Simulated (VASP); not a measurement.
MgS: single point with PBE

The system is MgS.

```
Mg S
1.0
     0.00000    2.61479    2.61479
     2.61479    0.00000    2.61479
     2.61479    2.61479    0.00000
Mg S
1 1
Direct
  0.00000 0.00000 0.00000
  0.50000 0.50000 0.50000
```

```json
{
  "Program": "VASP 6.6.1",
  "Task": "single point",
  "Functional": "PBE",
  "Potentials or basis": "VASP PAW PBE potentials, release 64 (Mg, S)",
  "Cutoff": "600 eV",
  "k mesh": "10 × 10 × 10",
  "Occupations": "gaussian, width 0.02 eV",
  "Spin": "non-collinear spin, zero start, spin-orbit coupling",
  "Starting moments": "[[0.0, 0.0, 0.0], [0.0, 0.0, 0.0]] μB"
}
```

* Pressure: -0.3 GPa
* Net moment: 0.00 μB per cell
* Valence electrons inside the program's atomic spheres: Mg 0.30; S 3.81

Moments on the atoms (μB; x, y, z):
```
Mg  0.00 0.00 0.00
S   0.00 0.00 0.00
```

It took 2.7 min on 1 thread of Intel(R) Xeon(R) Processor (Emerald Rapids) (shared host), peak memory 0.31 GiB.
